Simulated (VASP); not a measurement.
Zr:

```xyz
2
Lattice="3.2320 0.0000 0.0000 -1.6160 2.7990 0.0000 0.0000 0.0000 5.1470" Properties=species:S:1:pos:R:3 pbc="T T T"
Zr    0.0000    1.8660    1.2868
Zr    1.6160    0.9330    3.8603
```

| Property | Result |
| --- | --- |
| Program | VASP 6.6.1 |
| Task | relaxation of cell and atoms |
| Functional | PBEsol |
| Potentials or basis | VASP PAW PBE potentials, release 64 (Zr_sv) |
| Cutoff | 500 eV |
| k mesh | 8 × 8 × 5 |
| Occupations | methfessel-paxton, width 0.1 eV |
| Spin | no spin polarisation |

At the start: pressure -3.1 GPa; volume 23.28 Å³/atom.

Question: Where does the relaxation end?

Answer: Over 6 steps the energy falls by 8.9 meV/atom and the volume is 22.49 Å³/atom (-3.4 %); space group P6_3/mmc (No. 194, to 0.1 Å) before and after.

The path:
```tsv
step	energy change (eV)	largest force (eV/Å)	pressure (GPa)	volume (Å³)
1	0.0000	0.0000	-3.15	46.56
2	-0.0012	0.0000	3.56	43.55
3	-0.0165	0.0000	0.08	45.00
4	-0.0165	0.0000	0.15	44.97
5	-0.0176	0.0000	0.10	44.97
6	-0.0178	0.0000	0.06	44.98
```

Final structure:
```xyz
2
Lattice="3.1775 0.0000 0.0000 -1.5887 2.7518 0.0000 0.0000 0.0000 5.1437" Properties=species:S:1:pos:R:3 pbc="T T T"
Zr    0.0000    1.8345    1.2859
Zr    1.5887    0.9173    3.8578
```

Caveat: the PAW data sets were made with another functional, which shifts forces and pressure a little.

Timing: the PBEsol cell relaxation behind this (2 atoms in its input) took 48 s (wall time) on one MPI rank of Intel Xeon 8481C. Launch command: `mpirun -np 1 vasp_std > vasp.out`. The host was shared with other jobs.
